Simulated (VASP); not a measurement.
# C (P6_3/mmc) in VASP: relaxation of cell and atoms with PBE+D3(BJ)

Aim: the relaxation of cell and atoms of C with PBE+D3(BJ).

All numbers are computed with VASP 6.6.1; they aren't measurements. Logs are shortened: lines on timing, memory, paths and dates and some standing lists are left out, and cuts for length are marked.

### 1 The cell of the first run

Symmetry: P6_3/mmc, No. 194, hexagonal system. Conventional cell: a = 2.502 Å, b = 2.502 Å, c = 6.959 Å, α = 90.00°, β = 90.00°, γ = 120.00°. Within 1.9 Å of C (site symmetry -6m2) lie 3 C at 1.44 Å. C (site symmetry -6m2) has 3 C at 1.44 Å within 1.9 Å.

### 2 Relaxation of cell and atoms, PBE+D3(BJ)

File INCAR:

```
PREC = Accurate ; ENCUT = 600
EDIFF = 1E-7 ; ISMEAR = -1
SIGMA = 0.1 ; LREAL = F
LASPH = T ; NELM = 120
ALGO = Normal ; ISIF = 3
LWAVE = F ; LCHARG = F
GGA = PE ; IVDW = 12
IBRION = 2 ; NSW = 80
EDIFFG = -0.01 ; GGA_COMPAT = F
NELMIN = 4
```

File KPOINTS:

```
Automatic mesh
0
Gamma
  9 9 3
```

File POSCAR:

```
C
1.0
    1.2511801895     -2.1671076577      0.0000000000
    1.2511801895      2.1671076577      0.0000000000
    0.0000000000      0.0000000000      6.9585248889
C
4
Direct
    0.0000000000      0.0000000000      0.2500000000
    0.0000000000      0.0000000000      0.7500000000
    0.3333333333      0.6666666667      0.2500000000
    0.6666666667      0.3333333333      0.7500000000
```

Potentials or basis: VASP PAW PBE potentials, release 64 (C).

The run is started by

```console
cat potpaw_PBE.64/C/POTCAR > POTCAR
mpirun -np 1 vasp_std > vasp.out
```

OUTCAR:

```text
PREC = Accurate
   ENCUT = 600
   EDIFF = 1E-7
   ISMEAR = -1
   LREAL = F
   LASPH = T
   NELM = 120
   ISIF = 3
   GGA = PE
   IVDW = 12
   IBRION = 2
   NSW = 80
   EDIFFG = -0.01
   NELMIN = 4
 IVDW          = 12

 ion  position               nearest neighbor table
   1  0.000  0.000  0.250-   3 1.44   3 1.44   3 1.44
   2  0.000  0.000  0.750-   4 1.44   4 1.44   4 1.44
   3  0.333  0.667  0.250-   1 1.44   1 1.44   1 1.44
   4  0.667  0.333  0.750-   2 1.44   2 1.44   2 1.44

  LATTYP: Found a hexagonal cell.
 ALAT       =     2.5023603791
 C/A-ratio  =     2.7807844734

  Lattice vectors:

 A1 = (   1.2511801895,  -2.1671076577,   0.0000000000)
 A2 = (   1.2511801895,   2.1671076577,   0.0000000000)
 A3 = (   0.0000000000,   0.0000000000,   6.9585248889)

Analysis of symmetry for initial positions (statically):
=====================================================================
 Subroutine PRICEL returns:
 Original cell was already a primitive cell.

 Routine SETGRP: Setting up the symmetry group for a
 hexagonal supercell.

 Subroutine GETGRP returns: Found 24 space group operations
 (whereof 12 operations were pure point group operations)
 out of a pool of 24 trial point group operations.

The static configuration has the point symmetry D_3d.
 The point group associated with its full space group is D_6h.

Analysis of symmetry for dynamics (positions and initial velocities):
=====================================================================
 Subroutine PRICEL returns:
 Original cell was already a primitive cell.

 Routine SETGRP: Setting up the symmetry group for a
 hexagonal supercell.

 Subroutine GETGRP returns: Found 24 space group operations
 (whereof 12 operations were pure point group operations)
 out of a pool of 24 trial point group operations.

The dynamic configuration has the point symmetry D_3d.
 The point group associated with its full space group is D_6h.

 Subroutine INISYM returns: Found 24 space group operations
 (whereof 12 operations are pure point group operations),
 and found     1 'primitive' translations

----------------------------------------------------------------------------------------

                                     Primitive cell

  volume of cell :      37.7353

  direct lattice vectors                    reciprocal lattice vectors
     1.251180190 -2.167107658  0.000000000     0.399622696 -0.230722271  0.000000000
     1.251180190  2.167107658  0.000000000     0.399622696  0.230722271  0.000000000
     0.000000000  0.000000000  6.958524889     0.000000000  0.000000000  0.143708619

  length of vectors
     2.502360379  2.502360379  6.958524889     0.461444542  0.461444542  0.143708619

  position of ions in fractional coordinates (direct lattice)
     0.000000000  0.000000000  0.250000000
     0.000000000  0.000000000  0.750000000
     0.333333333  0.666666667  0.250000000
     0.666666667  0.333333333  0.750000000

  ion indices of the primitive-cell ions
   primitive index   ion index
                 1           1
                 2           2
                 3           3
                 4           4

----------------------------------------------------------------------------------------

 KPOINTS: Automatic mesh

Automatic generation of k-mesh.
 Grid dimensions read from file:
 generate k-points for:    9    9    3

 Generating k-lattice:

  Cartesian coordinates                     Fractional coordinates (reciprocal lattice)
     0.044402522 -0.025635808  0.000000000     0.111111111 -0.000000000  0.000000000
     0.044402522  0.025635808  0.000000000    -0.000000000  0.111111111  0.000000000
     0.000000000  0.000000000  0.047902873     0.000000000  0.000000000  0.333333333

  Length of vectors
     0.051271616  0.051271616  0.047902873

  Shift w.r.t. Gamma in fractional coordinates (k-lattice)
     0.000000000  0.000000000  0.000000000

 Subroutine IBZKPT returns following result:
 ===========================================

 Found     24 irreducible k-points:

 Following reciprocal coordinates:
            Coordinates               Weight
  0.000000  0.000000  0.000000      1.000000
  0.111111 -0.000000  0.000000      6.000000
  0.222222 -0.000000  0.000000      6.000000
  0.333333 -0.000000  0.000000      6.000000
  0.444444 -0.000000  0.000000      6.000000
  0.111111  0.111111  0.000000      6.000000
[... 16 lines left out ...]
  0.333333  0.222222  0.333333     24.000000
  0.333333  0.333333  0.333333      4.000000
   k-points           NKPTS =     24   k-points in BZ     NKDIM =     24   number of bands    NBANDS=     12
   number of dos      NEDOS =    301   number of ions     NIONS =      4
   total plane-waves  NPLWV =  22400
   dimension x,y,z NGX =    20 NGY =   20 NGZ =   56
   dimension x,y,z NGXF=    40 NGYF=   40 NGZF=  112
   ions per type =               4
   NGX,Y,Z   is equivalent  to a cutoff of  13.29, 13.29, 13.38 a.u.
   NGXF,Y,Z  is equivalent  to a cutoff of  26.57, 26.57, 26.76 a.u.
 SYSTEM =  unknown system
   PREC   = accura    normal or accurate (medium, high low for compatibility)
   ISTART =      0    job   : 0-new  1-cont  2-samecut
   ICHARG =      2    charge: 1-file 2-atom 10-const
   ISPIN  =      1    spin polarized calculation?
   LNONCOLLINEAR =      F non collinear calculations
   LSORBIT =      F    spin-orbit coupling
   LASPH  =      T    aspherical Exc in radial PAW
   ENCUT  =  600.0 eV  44.10 Ry    6.64 a.u.   5.00  5.00 13.90*2*pi/ulx,y,z
   NELM   =    120;   NELMIN=  4; NELMDL= -5     # of ELM steps
   EDIFF  = 0.1E-06   stopping-criterion for ELM
   LREAL  =      F    real-space projection
   EDIFFG = -.1E-01   stopping-criterion for IOM
   NSW    =     80    number of steps for IOM
   IBRION =      2    ionic relax: 0-MD 1-quasi-New 2-CG
   NFREE  =      1    steps in history (QN), initial steepest desc. (CG)
   ISIF   =      3    stress and relaxation
   ISYM   =      2    0-nonsym 1-usesym 2-fastsym
   POTIM  = 0.5000    time-step for ionic-motion
   TEBEG  =    0.0;   TEEND  =   0.0 temperature during run
   PSTRESS=    0.0 pullay stress
   NELECT =      16.0000    total number of electrons
   NUPDOWN=      -1.0000    fix difference up-down
   EMIN   =  10.00;   EMAX   =-10.00  energy-range for DOS
   EFERMI =   0.00;   METHOD = LEGACY
   ISMEAR =    -1;   SIGMA  =   0.10  broadening in eV -4-tet -1-fermi 0-gaus
   EFERMI_NEDOS =   21; number of points for ismear=-14 and -15
   IALGO  =     38    algorithm
   IMIX   =      4    mixing-type and parameters
     AMIX     =   0.40;   BMIX     =  1.00
     AMIX_MAG =   1.60;   BMIX_MAG =  1.00
  volume/ion in A,a.u.               =       9.43        63.66
  Fermi-wavevector in a.u.,A,eV,Ry     =   1.229888  2.324152 20.580514  1.512625
  Thomas-Fermi vector in A             =   2.364758
   LORBIT       =      0    0 simple, 1 ext, 2 COOP (PROOUT), +10 PAW based schemes
   GGA     = PE    functional components
   LHFCALC =     F    Hartree Fock is set to
   AEXX    =    0.0000 exact exchange contribution
   IVDW    =    12    specifies the selected vdW correction
   LEPSILON=     F    determine dielectric tensor
   LRPA    =     F    only Hartree local field effects (RPA)
 conjugate gradient relaxation of ions
 non-spin polarized calculation
  energy-cutoff  :      600.00
  volume of cell :       37.74
 maximum number of plane-waves:      1278
 NGX is ok and might be reduce to    20

--------------------------------------- Ionic step        1  -------------------------------------------

 number of electron      16.0000001 magnetization

 Free energy of the ion-electron system (eV)
  ---------------------------------------------------
  ext. energy  EPLUGINS =         0.00000000
  ---------------------------------------------------
  free energy    TOTEN  =       -36.81287728 eV

  energy without entropy =      -36.80445564  energy(sigma->0) =      -36.80866646

 E-fermi :   4.0990     XC(G=0):  -9.9848

 val. band max:        4.0868349431   @ k =   0.3333   0.3333   0.0000
 cond. band min:       4.1038344505   @ k =   0.3333   0.3333   0.3333
 fundamental gap:      0.0169995074
 Fermi energy:         4.0989829015

 k-point     1 :       0.0000    0.0000    0.0000
  band No.  band energies     occupation
      1     -15.1638      2.00000
      2     -14.9335      2.00000
      3      -3.9811      2.00000
      4      -2.3255      2.00000
      5       1.0611      2.00000
      6       1.0611      2.00000
      7       1.0746      2.00000
      8       1.0746      2.00000
      9       8.2780      0.00000
     10      12.1296      0.00000
     11      12.1410      0.00000
     12      12.1694      0.00000
[... 462 lines left out ...]
  FREE ENERGIE OF THE ION-ELECTRON SYSTEM (eV)
  ---------------------------------------------------
  free  energy   TOTEN  =       -37.4669945275 eV

  energy  without entropy=      -37.4585303146  energy(sigma->0) =      -37.46276242

[... ionic steps 4 to 9 ...]

--------------------------------------- Ionic step       10  -------------------------------------------

 number of electron      15.9999999 magnetization

------------------------ aborting loop because EDIFF is reached ----------------------------------------

 Edisp (eV)   -0.63247

 E8    (eV) :    -0.1795
[... 73 lines left out ...]
  energy  without entropy=      -37.4629935903  energy(sigma->0) =      -37.46682719

--------------------------------------- Ionic step       12  -------------------------------------------

 number of electron      15.9999999 magnetization

 Free energy of the ion-electron system (eV)
  ---------------------------------------------------
  ext. energy  EPLUGINS =         0.00000000
  ---------------------------------------------------
  free energy    TOTEN  =       -36.84268864 eV

  energy without entropy =      -36.83499293  energy(sigma->0) =      -36.83884078

 E-fermi :   4.7513     XC(G=0): -10.3887

 val. band max:        4.7318542479   @ k =   0.3333   0.3333   0.0000
 cond. band min:       4.7598177978   @ k =   0.3333   0.3333   0.3333
 fundamental gap:      0.0279635499
 Fermi energy:         4.7512703368

 k-point     1 :       0.0000    0.0000    0.0000
  band No.  band energies     occupation
      1     -14.9015      2.00000
      2     -14.5785      2.00000
      3      -3.7940      2.00000
      4      -1.7307      2.00000
      5       1.7397      2.00000
      6       1.7397      2.00000
      7       1.7599      2.00000
      8       1.7599      2.00000
      9       9.1296      0.00000
     10      13.0755      0.00000
     11      13.0755      0.00000
     12      13.1320      0.00000
[... 378 lines left out ...]
  FREE ENERGIE OF THE ION-ELECTRON SYSTEM (eV)
  ---------------------------------------------------
  free  energy   TOTEN  =       -37.4751822553 eV

  energy  without entropy=      -37.4674865435  energy(sigma->0) =      -37.47133440

 reached required accuracy - stopping structural energy minimisation
```

It took 92 s on 1 thread of Intel Xeon 8481C, shared host; peak memory 0.17 GiB.

What came out:

```
Free energy                           : -37.4752 eV
Relaxed volume                        : 8.75 Å³/atom
Relaxed cell                          : a = 2.465 Å, b = 2.465 Å, c = 6.646 Å, α = 90.00°, β = 90.00°, γ = 120.00°
Space group after relaxing (to 0.1 Å) : P6_3/mmc (No. 194)
Energy gained by relaxing             : 17.4 meV/atom
Ionic steps                           : 12
Pressure after relaxing               : 0.0 GPa
Band gap on the k mesh                : zero (bands 8 and 9 overlap by 0.03 eV)
Dispersion energy per atom            : -0.158 eV
```

The path:
| step | energy change (eV) | largest force (eV/Å) | pressure (GPa) | volume (Å³) |
| --- | --- | --- | --- | --- |
| 1 | 0.0000 | 0.0000 | -11.93 | 37.74 |
| 2 | 0.3269 | 0.0000 | 34.77 | 34.00 |
| 3 | -0.0613 | 0.0000 | -0.99 | 36.65 |
| 4 | -0.0614 | 0.0000 | -0.49 | 36.60 |
| 5 | -0.0614 | 0.0000 | -0.24 | 36.58 |
| 6 | -0.0624 | 0.0000 | -0.20 | 36.46 |
| 7 | -0.0651 | 0.0000 | -0.09 | 36.09 |
| 8 | -0.0687 | 0.0000 | 0.18 | 35.35 |
| 9 | -0.0653 | 0.0000 | 0.94 | 33.87 |
| 10 | -0.0694 | 0.0000 | 0.35 | 34.96 |
| 11 | -0.0649 | 0.0000 | -3.44 | 35.22 |
| 12 | -0.0694 | 0.0000 | -0.04 | 34.98 |

Final structure:
```
C
1.0
     1.23267   -2.13505    0.00000
     1.23267    2.13505    0.00000
     0.00000    0.00000    6.64614
C
4
Direct
  0.00000 0.00000 0.25000
  0.00000 0.00000 0.75000
  0.33333 0.66667 0.25000
  0.66667 0.33333 0.75000
```

The gap in the log of VASP goes by the Fermi energy; the results here count the filled bands.